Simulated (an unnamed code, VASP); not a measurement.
Two plane-wave programs on BAs

```xyz
2
Lattice="3.4506 0.0000 0.0000 -1.7253 2.9883 0.0000 0.0000 0.0000 21.8200" Properties=species:S:1:pos:R:3 pbc="T T T"
B     0.0000    1.9922   14.6219
As    0.0000    0.0000   14.6002
```

Alike in both runs: task single point; functional PBEsol; k mesh 12 × 12 × 1; occupations gaussian, width 0.04 eV; no spin polarisation.

|  | VASP | unnamed code |
| --- | --- | --- |
| version | VASP 6.6.1 | unnamed code |
| potentials or method | VASP PAW PBE potentials, release 64 (B, As), cutoff 420 eV | scalar-relativistic, plane waves, PAW |
| valence electrons in the cell | 8 | 18 |

The unnamed code gave:

| Item | Value |
| --- | --- |
| gap on the k mesh at the Fermi level (eV) | 0.80 |
| least direct gap on the mesh (eV) | 0.80 |
| rms of the force components (eV/Å) | 0.020 |

Problem. What did VASP give for the same quantities?

Solution. gap on the k mesh at the Fermi level (eV): 0.79; least direct gap on the mesh (eV): 0.79; rms of the force components (eV/Å): 0.019.

VASP's potentials were made for PBE, not for PBEsol, and the unnamed code warns of the same on its side. Atom by atom the forces differ by 0.001 eV/Å (rms over components). VASP's potentials hold 8 valence electrons a cell and the unnamed code's 18, so a difference there can come from the potentials and not from the codes.

How long it took:

|  | VASP | unnamed code |
| --- | --- | --- |
| wall time | not given | 4.7 s |
| run on | 1 core | 2 threads |
| processor | Intel Xeon 8259CL | Arm Neoverse V1 |
| launch command | `mpirun -np 1 vasp_std > vasp.out` | `dft run input.yaml --threads 2 --pin off --max-ram 5120MiB --backend cpu --events-out ev --progress --plain --runs-dir out` |

Each time is that of a single run on a shared host, so it is rough. A time includes anything else that the run computed. The unnamed code was a development build.
